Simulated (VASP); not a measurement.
# Bi (P6_3/mmc) in VASP: single point with PBE

Aim: the single point of Bi with PBE.

Program: VASP 6.6.1. These are calculated values, not measurements. Logs are shortened: lines on timing, memory, paths and dates and some standing lists are left out, and cuts for length are marked.

### Step 1. The cell of the first run

It takes space group P6_3/mmc (No. 194, hexagonal). Conventional cell: a = 3.509 Å, b = 3.509 Å, c = 5.883 Å, α = 90.00°, β = 90.00°, γ = 120.00°. Within 4.6 Å of Bi (site symmetry -6m2) lie 12 Bi at 3.51 to 3.57 Å.

This isn't the form of Bi at room conditions, which is rhombohedral.

### Step 2. Single point, PBE, non-collinear spin, zero start, spin-orbit coupling

Contents of INCAR:

```
SYSTEM = Bi
  ALGO = Normal
  EDIFF = 1E-6
  ENCUT = 520
  GGA = PE
  GGA_COMPAT = .FALSE.
  ISIF = 2
  ISMEAR = 0
  LASPH = .TRUE.
  LCHARG = .FALSE.
  LORBIT = 11
  LORBMOM = .TRUE.
  LREAL = .FALSE.
  LSORBIT = .TRUE.
  LWAVE = .FALSE.
  MAGMOM = 0 0 0 0 0 0
  NBANDS = 42
  NELM = 150
  PREC = Accurate
  SIGMA = 0.05
```

Contents of KPOINTS:

```
k-points
0
G
  14 14 8
  0 0 0
```

Contents of POSCAR:

```
Bi
1.0
    3.5091908537      0.0000000000      0.0000000000
   -1.7545954269      3.0390484261      0.0000000000
    0.0000000000      0.0000000000      5.8830915225
Bi
2
Direct
    0.3333333333      0.6666666667      0.7500000000
    0.6666666667      0.3333333333      0.2500000000
```

Potentials or basis: VASP PAW PBE potentials, release 64 (Bi_d).

Run with:

```sh
> cat potpaw_PBE.64/Bi_d/POTCAR > POTCAR
> mpirun -np 1 vasp_ncl > vasp.out
```

OUTCAR:

```text
SYSTEM = Bi
   EDIFF = 1E-6
   ENCUT = 520
   GGA = PE
   ISIF = 2
   ISMEAR = 0
   LASPH = .TRUE.
   LORBIT = 11
   LREAL = .FALSE.
   LSORBIT = .TRUE.
   NELM = 150
   PREC = Accurate

 ion  position               nearest neighbor table
   1  0.333  0.667  0.750-   2 3.57   2 3.57   2 3.57   2 3.57   2 3.57   2 3.57
   2  0.667  0.333  0.250-   1 3.57   1 3.57   1 3.57   1 3.57   1 3.57   1 3.57

  LATTYP: Found a hexagonal cell.
 ALAT       =     3.5091908537
 C/A-ratio  =     1.6764809233

  Lattice vectors:

 A1 = (   3.5091908537,   0.0000000000,   0.0000000000)
 A2 = (  -1.7545954269,   3.0390484261,   0.0000000000)
 A3 = (   0.0000000000,   0.0000000000,   5.8830915225)

Analysis of symmetry for initial positions (statically):
=====================================================================
 Subroutine PRICEL returns:
 Original cell was already a primitive cell.

 Routine SETGRP: Setting up the symmetry group for a
 hexagonal supercell.

 Subroutine GETGRP returns: Found 24 space group operations
 (whereof 12 operations were pure point group operations)
 out of a pool of 24 trial point group operations.

The static configuration has the point symmetry D_3d.
 The point group associated with its full space group is D_6h.

Analysis of symmetry for dynamics (positions and initial velocities):
=====================================================================
 Subroutine PRICEL returns:
 Original cell was already a primitive cell.

 Routine SETGRP: Setting up the symmetry group for a
 hexagonal supercell.

 Subroutine GETGRP returns: Found 24 space group operations
 (whereof 12 operations were pure point group operations)
 out of a pool of 24 trial point group operations.

The dynamic configuration has the point symmetry D_3d.
 The point group associated with its full space group is D_6h.

Analysis of structural, dynamic, and magnetic symmetry:
=====================================================================
 Subroutine PRICEL returns:
 Original cell was already a primitive cell.

 Routine SETGRP: Setting up the symmetry group for a
 hexagonal supercell.

 Subroutine GETGRP returns: Found 24 space group operations
 (whereof 12 operations were pure point group operations)
 out of a pool of 24 trial point group operations.

The overall configuration has the point symmetry D_3d.
 The point group associated with its full space group is D_6h.

 Subroutine INISYM returns: Found 24 space group operations
 (whereof 12 operations are pure point group operations),
 and found     1 'primitive' translations

----------------------------------------------------------------------------------------

[... 1258 lines left out ...]

  FREE ENERGIE OF THE ION-ELECTRON SYSTEM (eV)
  ---------------------------------------------------
  free  energy   TOTEN  =        -9.1298985532 eV

  energy  without entropy=       -9.1273712932  energy(sigma->0) =       -9.12863492

 orbital moment (x)

 # of ion     p       d       tot
 ----------------------------------------
  1         0.000  -0.000  -0.000
  2        -0.000  -0.000  -0.000
 ----------------------------------------
           -0.000  -0.000  -0.000

 orbital moment (y)

 # of ion     p       d       tot
 ----------------------------------------
  1        -0.000   0.000  -0.000
  2         0.000  -0.000   0.000
 ----------------------------------------
           -0.000   0.000  -0.000

 orbital moment (z)

 # of ion     p       d       tot
 ----------------------------------------
  1         0.000  -0.000  -0.000
  2         0.000  -0.000  -0.000
 ----------------------------------------
            0.000  -0.000  -0.000

 Spin-Orbit-Coupling matrix elements

 Ion:    1  E_soc:     -1.7299638
 l=   1
     0.0000000    -0.2222355    -0.2218519
    -0.2222355     0.0000000    -0.2222355
    -0.2218519    -0.2222355     0.0000000
 l=   2
     0.0000000    -0.0132067     0.0000000    -0.0132067    -0.0530963
    -0.0132067     0.0000000    -0.0397864    -0.0131632    -0.0132067
     0.0000000    -0.0397864     0.0000000    -0.0397864     0.0000000
    -0.0132067    -0.0131632    -0.0397864     0.0000000    -0.0132067
    -0.0530963    -0.0132067     0.0000000    -0.0132067     0.0000000
 l=   3
     0.0000000     0.0000000     0.0000000     0.0000000     0.0000000     0.0000000     0.0000000
     0.0000000     0.0000000     0.0000000     0.0000000     0.0000000     0.0000000     0.0000000
     0.0000000     0.0000000     0.0000000     0.0000000     0.0000000     0.0000000     0.0000000
     0.0000000     0.0000000     0.0000000     0.0000000     0.0000000     0.0000000     0.0000000
     0.0000000     0.0000000     0.0000000     0.0000000     0.0000000     0.0000000     0.0000000
     0.0000000     0.0000000     0.0000000     0.0000000     0.0000000     0.0000000     0.0000000
     0.0000000     0.0000000     0.0000000     0.0000000     0.0000000     0.0000000     0.0000000

 Ion:    2  E_soc:     -1.7299638
 l=   1
     0.0000000    -0.2222355    -0.2218519
    -0.2222355     0.0000000    -0.2222355
    -0.2218519    -0.2222355     0.0000000
 l=   2
     0.0000000    -0.0132067     0.0000000    -0.0132067    -0.0530963
    -0.0132067     0.0000000    -0.0397864    -0.0131632    -0.0132067
     0.0000000    -0.0397864     0.0000000    -0.0397864     0.0000000
    -0.0132067    -0.0131632    -0.0397864     0.0000000    -0.0132067
    -0.0530963    -0.0132067     0.0000000    -0.0132067     0.0000000
 l=   3
     0.0000000     0.0000000     0.0000000     0.0000000     0.0000000     0.0000000     0.0000000
     0.0000000     0.0000000     0.0000000     0.0000000     0.0000000     0.0000000     0.0000000
     0.0000000     0.0000000     0.0000000     0.0000000     0.0000000     0.0000000     0.0000000
     0.0000000     0.0000000     0.0000000     0.0000000     0.0000000     0.0000000     0.0000000
     0.0000000     0.0000000     0.0000000     0.0000000     0.0000000     0.0000000     0.0000000
     0.0000000     0.0000000     0.0000000     0.0000000     0.0000000     0.0000000     0.0000000
     0.0000000     0.0000000     0.0000000     0.0000000     0.0000000     0.0000000     0.0000000

 total charge

# of ion       s       p       d       tot
------------------------------------------
    1        1.553   1.266   9.920  12.739
    2        1.553   1.266   9.920  12.739
--------------------------------------------------
tot          3.106   2.532  19.840  25.478

 magnetization (x)

# of ion       s       p       d       tot
------------------------------------------
    1        0.000  -0.000  -0.000  -0.000
    2       -0.000  -0.000   0.000  -0.000
--------------------------------------------------
tot         -0.000  -0.000   0.000  -0.000

 magnetization (y)

# of ion       s       p       d       tot
------------------------------------------
    1        0.000   0.000   0.000   0.000
    2        0.000   0.000   0.000   0.000
--------------------------------------------------
tot          0.000   0.000   0.000   0.000

 magnetization (z)

# of ion       s       p       d       tot
------------------------------------------
    1        0.000   0.000   0.000   0.000
    2        0.000   0.000   0.000   0.000
--------------------------------------------------
tot          0.000   0.000   0.000   0.000
```

stdout:

```text
POSCAR found type information on POSCAR Bi
 POSCAR found :  1 types and       2 ions
 scaLAPACK will be used
 LDA part: xc-table for (Slater+PW92), standard interpolation
 POSCAR, INCAR and KPOINTS ok, starting setup
 FFT: planning ... GRIDC
 FFT: planning ... GRID_SOFT
 FFT: planning ... GRID
 WAVECAR not read
 entering main loop
```

Run time: 4.5 min. Hardware: 1 thread of Intel Xeon 6975P-C (Granite Rapids), shared host; peak memory 0.6 GiB.

What came out:

```
Free energy                                           : -9.1299 eV
Pressure                                              : 1.7 GPa
Net moment                                            : 0.00 μB per cell
Valence electrons inside the program's atomic spheres : Bi 12.74
```

Stress tensor (GPa, compression positive):
```
1.76 0.00 0.00
0.00 1.76 0.00
0.00 0.00 1.64
```

Moments on the atoms (μB; x, y, z):
```
Bi  0.00 0.00 0.00
Bi  0.00 0.00 0.00
```
